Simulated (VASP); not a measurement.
# ZrTeSe in VASP: single point with PBE0

Aim: the single point of ZrTeSe with PBE0.

All numbers are computed with VASP 6.6.1; they aren't measurements. Logs are shortened: lines on timing, memory, paths and dates and some standing lists are left out, and cuts for length are marked.

**1. The cell of the first run**

The cell holds a slab with vacuum, 3 atoms: a = 3.827 Å, b = 3.827 Å, c = 31.629 Å, α = 90.00°, β = 90.00°, γ = 120.00°.

**2. Single point, PBE0**

Input file POSCAR:

```
ZrTeSe
1.0
    3.8274348673      0.0000000000      0.0000000000
   -1.9137174337      3.3146558264      0.0000000000
    0.0000000000      0.0000000000     31.6293141208
Zr Se Te
1 1 1
Direct
    0.3333333333      0.6666666667      0.2886784339
    0.6666666667      0.3333333333      0.3378524803
    0.6666666667      0.3333333333      0.2271075776
```

Input file INCAR.step1:

```
SYSTEM = ZrTeSe
  ALGO = Normal
  DIPOL = 0.5 0.5 0.285
  EDIFF = 1E-5
  ENCUT = 520
  GGA = PE
  IDIPOL = 3
  ISIF = 2
  ISMEAR = 0
  LASPH = .True.
  LCHARG = .False.
  LDIPOL = .True.
  LREAL = .False.
  LWAVE = .True.
  NBANDS = 19
  NELM = 60
  PREC = Accurate
  SIGMA = 0.01
```

Input file INCAR.step2:

```
SYSTEM = ZrTeSe
  AEXX = 0.25
  ALGO = Normal
  DIPOL = 0.5 0.5 0.285
  EDIFF = 1E-6
  ENCUT = 520
  GGA = PE
  IDIPOL = 3
  ISIF = 2
  ISMEAR = 0
  ISTART = 1
  LASPH = .True.
  LCHARG = .False.
  LDIPOL = .True.
  LHFCALC = .True.
  LREAL = .False.
  LWAVE = .False.
  NBANDS = 19
  NELM = 60
  PREC = Accurate
  PRECFOCK = Normal
  SIGMA = 0.01
```

Input file KPOINTS:

```
k-points
0
Gamma
  6 6 1
  0 0 0
```

Potentials or basis: VASP PAW PBE potentials, release 64 (Zr_sv, Se, Te).

On the command line:

```bash
$ cat potpaw_PBE.64/Zr_sv/POTCAR potpaw_PBE.64/Se/POTCAR potpaw_PBE.64/Te/POTCAR > POTCAR
$ cp INCAR.step1 INCAR
$ mpirun -np 1 vasp_std > vasp.out
$ cp INCAR.step2 INCAR
$ mpirun -np 1 vasp_std > vasp.out
```

OUTCAR:

```text
SYSTEM = ZrTeSe
   AEXX = 0.25
   EDIFF = 1E-6
   ENCUT = 520
   GGA = PE
   ISIF = 2
   ISMEAR = 0
   ISTART = 1
   LASPH = .True.
   LHFCALC = .True.
   LREAL = .False.
   NELM = 60
   PREC = Accurate
   PRECFOCK = Normal

 ion  position               nearest neighbor table
   1  0.333  0.667  0.289-   2 2.70   2 2.70   2 2.70   3 2.95   3 2.95   3 2.95
   2  0.667  0.333  0.338-   1 2.70   1 2.70   1 2.70
   3  0.667  0.333  0.227-   1 2.95   1 2.95   1 2.95

  LATTYP: Found a hexagonal cell.
 ALAT       =     3.8274348673
 C/A-ratio  =     8.2638412455

  Lattice vectors:

 A1 = (   3.8274348673,   0.0000000000,   0.0000000000)
 A2 = (  -1.9137174337,   3.3146558264,   0.0000000000)
 A3 = (   0.0000000000,   0.0000000000,  31.6293141208)

Analysis of symmetry for initial positions (statically):
=====================================================================
 Subroutine PRICEL returns:
 Original cell was already a primitive cell.

 Routine SETGRP: Setting up the symmetry group for a
 hexagonal supercell.

 Subroutine GETGRP returns: Found  6 space group operations
 (whereof  6 operations were pure point group operations)
 out of a pool of 24 trial point group operations.

The static configuration has the point symmetry C_3v.

Analysis of symmetry for dynamics (positions and initial velocities):
=====================================================================
 Subroutine PRICEL returns:
 Original cell was already a primitive cell.

 Routine SETGRP: Setting up the symmetry group for a
 hexagonal supercell.

 Subroutine GETGRP returns: Found  6 space group operations
 (whereof  6 operations were pure point group operations)
 out of a pool of 24 trial point group operations.

The dynamic configuration has the point symmetry C_3v.

 Subroutine INISYM returns: Found  6 space group operations
 (whereof  6 operations are pure point group operations),
 and found     1 'primitive' translations

----------------------------------------------------------------------------------------

                                     Primitive cell

  volume of cell :     401.2694

  direct lattice vectors                    reciprocal lattice vectors
     3.827434867  0.000000000  0.000000000     0.261271592  0.150845224  0.000000000
    -1.913717434  3.314655826  0.000000000     0.000000000  0.301690448  0.000000000
     0.000000000  0.000000000 31.629314121     0.000000000  0.000000000  0.031616240

  length of vectors
     3.827434867  3.827434867 31.629314121     0.301690448  0.301690448  0.031616240

  position of ions in fractional coordinates (direct lattice)
     0.333333333  0.666666667  0.288678434
     0.666666667  0.333333333  0.337852480
     0.666666667  0.333333333  0.227107578

  ion indices of the primitive-cell ions
   primitive index   ion index
                 1           1
                 2           2
                 3           3

----------------------------------------------------------------------------------------

 KPOINTS: k-points

Automatic generation of k-mesh.
 Grid dimensions read from file:
 generate k-points for:    6    6    1

 Generating k-lattice:

  Cartesian coordinates                     Fractional coordinates (reciprocal lattice)
     0.043545265  0.025140871  0.000000000     0.166666667  0.000000000  0.000000000
     0.000000000  0.050281741  0.000000000     0.000000000  0.166666667  0.000000000
     0.000000000  0.000000000  0.031616240     0.000000000  0.000000000  1.000000000

  Length of vectors
     0.050281741  0.050281741  0.031616240

  Shift w.r.t. Gamma in fractional coordinates (k-lattice)
     0.000000000  0.000000000  0.000000000

 Subroutine IBZKPT returns following result:
 ===========================================

 Found      7 irreducible k-points:

 Following reciprocal coordinates:
            Coordinates               Weight
  0.000000  0.000000  0.000000      1.000000
  0.166667 -0.000000  0.000000      6.000000
  0.333333 -0.000000  0.000000      6.000000
  0.500000 -0.000000  0.000000      3.000000
  0.166667  0.166667  0.000000      6.000000
  0.333333  0.166667  0.000000     12.000000
  0.333333  0.333333  0.000000      2.000000
   k-points           NKPTS =      7   k-points in BZ     NKDIM =     36   number of bands    NBANDS=     19
   number of dos      NEDOS =    301   number of ions     NIONS =      3
   total plane-waves  NPLWV = 188160
   dimension x,y,z NGX =    28 NGY =   28 NGZ =  240
   dimension x,y,z NGXF=    56 NGYF=   56 NGZF=  480
   ions per type =               1   1   1
   NGX,Y,Z   is equivalent  to a cutoff of  12.16, 12.16, 12.61 a.u.
   NGXF,Y,Z  is equivalent  to a cutoff of  24.32, 24.32, 25.23 a.u.
 SYSTEM =  ZrTeSe
   PREC   = accura    normal or accurate (medium, high low for compatibility)
   ISTART =      1    job   : 0-new  1-cont  2-samecut
   ICHARG =      0    charge: 1-file 2-atom 10-const
   ISPIN  =      1    spin polarized calculation?
   LNONCOLLINEAR =      F non collinear calculations
   LSORBIT =      F    spin-orbit coupling
   LASPH  =      T    aspherical Exc in radial PAW
   ENCUT  =  520.0 eV  38.22 Ry    6.18 a.u.   7.12  7.12 58.81*2*pi/ulx,y,z
   NELM   =     60;   NELMIN=  2; NELMDL=  0     # of ELM steps
   EDIFF  = 0.1E-05   stopping-criterion for ELM
   LREAL  =      F    real-space projection
   EDIFFG = 0.1E-04   stopping-criterion for IOM
   NSW    =      0    number of steps for IOM
   IBRION =     -1    ionic relax: 0-MD 1-quasi-New 2-CG
   NFREE  =      0    steps in history (QN), initial steepest desc. (CG)
   ISIF   =      2    stress and relaxation
   ISYM   =      3    0-nonsym 1-usesym 2-fastsym
   POTIM  = 0.5000    time-step for ionic-motion
   TEBEG  =    0.0;   TEEND  =   0.0 temperature during run
   PSTRESS=    0.0 pullay stress
   NELECT =      24.0000    total number of electrons
   NUPDOWN=      -1.0000    fix difference up-down
   EMIN   =  10.00;   EMAX   =-10.00  energy-range for DOS
   EFERMI =   0.00;   METHOD = LEGACY
   ISMEAR =     0;   SIGMA  =   0.01  broadening in eV -4-tet -1-fermi 0-gaus
   EFERMI_NEDOS =   21; number of points for ismear=-14 and -15
   IALGO  =     38    algorithm
   IMIX   =      1    mixing-type and parameters
     AMIX     =   0.40;   BMIX     =  1.00
     AMIX_MAG =   1.60;   BMIX_MAG =  1.00
  volume/ion in A,a.u.               =     133.76       902.63
  Fermi-wavevector in a.u.,A,eV,Ry     =   0.640226  1.209852  5.576881  0.409889
  Thomas-Fermi vector in A             =   1.706163
   LORBIT       =      0    0 simple, 1 ext, 2 COOP (PROOUT), +10 PAW based schemes
   GGA     = PE    functional components
   LHFCALC =     T    Hartree Fock is set to
   PRECFOCK=normal    Normal, Fast or Accurate (Low or Medium for compatibility)
   ENCUT4O =  -1.0   cutoff for four orbital integrals eV
   NKREDX  =     1    reduce k-point grid by
   NKREDY  =     1    reduce k-point grid by
   NKREDZ  =     1    reduce k-point grid by
   AEXX    =    0.2500 exact exchange contribution
   HFSCREEN=    0.0000 screening length (either q_TF or 0.3 A-1)
   HFSCREENC=   0.0000 screening length for correlation (either q_TF or 0.3 A-1)
   ENCUTFOCK=  -1.0 apply spherical cutoff to Coloumb kernel
   IVDW    =     0    specifies the selected vdW correction
   LEPSILON=     F    determine dielectric tensor
   LRPA    =     F    only Hartree local field effects (RPA)
 non-spin polarized calculation
 Gauss-broadening in eV      SIGMA  =   0.01
  energy-cutoff  :      520.00
  volume of cell :      401.27
 maximum number of plane-waves:     10881
  NGX = 24; NGY = 24; NGZ =192

 number of electron      24.0000001 magnetization

 dipolmoment           0.000000      0.000000     -0.009994 electrons x Angstroem

 Free energy of the ion-electron system (eV)
  ---------------------------------------------------
  ext. energy  EPLUGINS =         0.00000000
  ---------------------------------------------------
  free energy    TOTEN  =       -23.81225720 eV

  energy without entropy =      -23.81225720  energy(sigma->0) =      -23.81225720

 E-fermi :  -4.1276     XC(G=0):  -1.7968

 val. band max:       -4.2232183800   @ k =   0.0000   0.0000   0.0000
 cond. band min:      -2.4813161385   @ k =   0.5000  -0.0000   0.0000
 fundamental gap:      1.7419022415
 Fermi energy:        -4.1275789060

 k-point     1 :       0.0000    0.0000    0.0000
  band No.  band energies     occupation
      1     -56.9286      2.00000
      2     -33.5128      2.00000
      3     -33.5017      2.00000
      4     -33.5017      2.00000
      5     -18.2098      2.00000
      6     -15.8502      2.00000
      7      -8.6363      2.00000
      8      -6.2967      2.00000
      9      -6.2967      2.00000
     10      -5.1443      2.00000
     11      -4.2232      2.00000
     12      -4.2232      2.00000
     13      -1.0015      0.00000
     14       0.3037      0.00000
     15       0.3037      0.00000
     16       0.7257      0.00000
     17       0.7257      0.00000
     18       1.1655      0.00000
     19       2.2293      0.00000

 k-point     2 :       0.1667   -0.0000    0.0000
  band No.  band energies     occupation
      1     -56.9256      2.00000
      2     -33.5497      2.00000
      3     -33.5125      2.00000
      4     -33.5015      2.00000
      5     -18.0397      2.00000
      6     -15.6455      2.00000
      7      -8.3128      2.00000
      8      -7.0737      2.00000
      9      -6.2730      2.00000
     10      -5.5321      2.00000
     11      -4.7056      2.00000
     12      -4.5092      2.00000
     13      -1.5320      0.00000
     14      -0.0527      0.00000
     15       0.4021      0.00000
     16       0.5141      0.00000
     17       0.8998      0.00000
     18       2.3006      0.00000
     19       2.6298      0.00000

 k-point     3 :       0.3333   -0.0000    0.0000
  band No.  band energies     occupation
      1     -56.9195      2.00000
      2     -33.6436      2.00000
      3     -33.5337      2.00000
      4     -33.4795      2.00000
      5     -17.6979      2.00000
      6     -15.1308      2.00000
      7      -8.3341      2.00000
      8      -7.5541      2.00000
      9      -7.0438      2.00000
     10      -6.4410      2.00000
     11      -4.9540      2.00000
     12      -4.6552      2.00000
     13      -2.3878      0.00000
     14       0.1943      0.00000
     15       0.2470      0.00000
     16       1.0014      0.00000
     17       1.6646      0.00000
     18       3.1366      0.00000
     19       3.7149      0.00000

 k-point     4 :       0.5000   -0.0000    0.0000
  band No.  band energies     occupation
      1     -56.9165      2.00000
      2     -33.6899      2.00000
      3     -33.5442      2.00000
      4     -33.4684      2.00000
      5     -17.5262      2.00000
      6     -14.7921      2.00000
      7      -8.8849      2.00000
      8      -7.7794      2.00000
      9      -7.2701      2.00000
     10      -6.5959      2.00000
     11      -4.9972      2.00000
     12      -4.6199      2.00000
     13      -2.4813      0.00000
     14       0.2973      0.00000
     15       0.6470      0.00000
     16       1.0588      0.00000
     17       1.8940      0.00000
     18       2.3960      0.00000
     19       4.0996      0.00000

 k-point     5 :       0.1667    0.1667    0.0000
  band No.  band energies     occupation
      1     -56.9210      2.00000
      2     -33.6121      2.00000
      3     -33.5368      2.00000
      4     -33.4852      2.00000
      5     -17.7840      2.00000
      6     -15.2775      2.00000
      7      -7.9382      2.00000
      8      -7.7106      2.00000
      9      -6.7196      2.00000
     10      -6.3099      2.00000
     11      -5.2693      2.00000
     12      -4.6058      2.00000
     13      -2.1094      0.00000
     14      -0.1495      0.00000
     15       0.3095      0.00000
     16       0.6764      0.00000
     17       1.6722      0.00000
     18       3.1438      0.00000
     19       3.3692      0.00000

 k-point     6 :       0.3333    0.1667    0.0000
  band No.  band energies     occupation
      1     -56.9165      2.00000
      2     -33.6678      2.00000
      3     -33.5668      2.00000
      4     -33.4688      2.00000
      5     -17.5279      2.00000
      6     -14.8024      2.00000
      7      -8.4879      2.00000
      8      -7.7356      2.00000
      9      -7.2832      2.00000
     10      -6.6471      2.00000
     11      -5.6956      2.00000
     12      -4.9714      2.00000
     13      -2.1463      0.00000
     14       0.1961      0.00000
     15       0.5378      0.00000
     16       1.1266      0.00000
     17       1.6906      0.00000
     18       3.2525      0.00000
     19       4.3848      0.00000

 k-point     7 :       0.3333    0.3333    0.0000
  band No.  band energies     occupation
      1     -56.9150      2.00000
      2     -33.6539      2.00000
      3     -33.6095      2.00000
      4     -33.4635      2.00000
      5     -17.4438      2.00000
      6     -14.6192      2.00000
      7      -8.2134      2.00000
      8      -7.8614      2.00000
      9      -7.2579      2.00000
     10      -7.1242      2.00000
     11      -6.3913      2.00000
     12      -5.1417      2.00000
     13      -1.7172      0.00000
     14      -0.3576      0.00000
     15       0.9808      0.00000
     16       1.2964      0.00000
     17       1.9511      0.00000
     18       3.4225      0.00000
     19       3.5940      0.00000

------------------------ aborting loop because EDIFF is reached ----------------------------------------

 vacuum level on the upper side and lower side of the slab       (xc-potential included)        -0.075         0.065

  FORCE on cell =-STRESS in cart. coord.  units (eV):
  Direction    XX          YY          ZZ          XY          YZ          ZX
  --------------------------------------------------------------------------------------
  -------------------------------------------------------------------------------------
  Total       -0.4933500     -0.4933500     -0.6471134      0.0000000      0.0000000     -0.0000000
  in kB       -1.9698345     -1.9698345     -2.5837766      0.0000000      0.0000000     -0.0000000
  external PRESSURE =      -2.1744819 kB  Pullay stress =       0.0000000 kB

 VOLUME and BASIS-vectors are now :
 -----------------------------------------------------------------------------
  energy-cutoff  :      520.00
  volume of cell :      401.27
      direct lattice vectors                 reciprocal lattice vectors
     3.827434867  0.000000000  0.000000000     0.261271592  0.150845224  0.000000000
    -1.913717434  3.314655826  0.000000000     0.000000000  0.301690448  0.000000000
     0.000000000  0.000000000 31.629314121     0.000000000  0.000000000  0.031616240

 POSITION                                       TOTAL-FORCE (eV/Angst)
 -----------------------------------------------------------------------------------
     -0.00000      2.20977      9.13070        -0.000000      0.000000     -0.143981
      1.91372      1.10489     10.68604         0.000000     -0.000000     -0.087831
      1.91372      1.10489      7.18326        -0.000000      0.000000      0.231812
 -----------------------------------------------------------------------------------
    total drift:                               -0.000000      0.000000      0.000064

  FREE ENERGIE OF THE ION-ELECTRON SYSTEM (eV)
  ---------------------------------------------------
  free  energy   TOTEN  =       -23.8122572017 eV

  energy  without entropy=      -23.8122572017  energy(sigma->0) =      -23.81225720

 vacuum level on the upper side and lower side of the slab         2.183         2.325
```

Run time: 55 min. Hardware: 1 thread of AMD EPYC 7R13 (Zen 3), shared host; peak memory 0.58 GiB.

Results:

* Free energy: -23.8123 eV
* Largest force: 0.232 eV/Å
* Band gap on the k mesh: 1.74 eV (least direct gap 2.14 eV)

Forces in eV/Å, atoms in the order of the input:
```
Zr   0.000  0.000 -0.144
Se   0.000  0.000 -0.088
Te   0.000  0.000  0.232
```

Caveat: the PAW data sets were made with another functional, which shifts forces and pressure a little; spin-orbit coupling is left out, which moves the levels of the heavy elements.
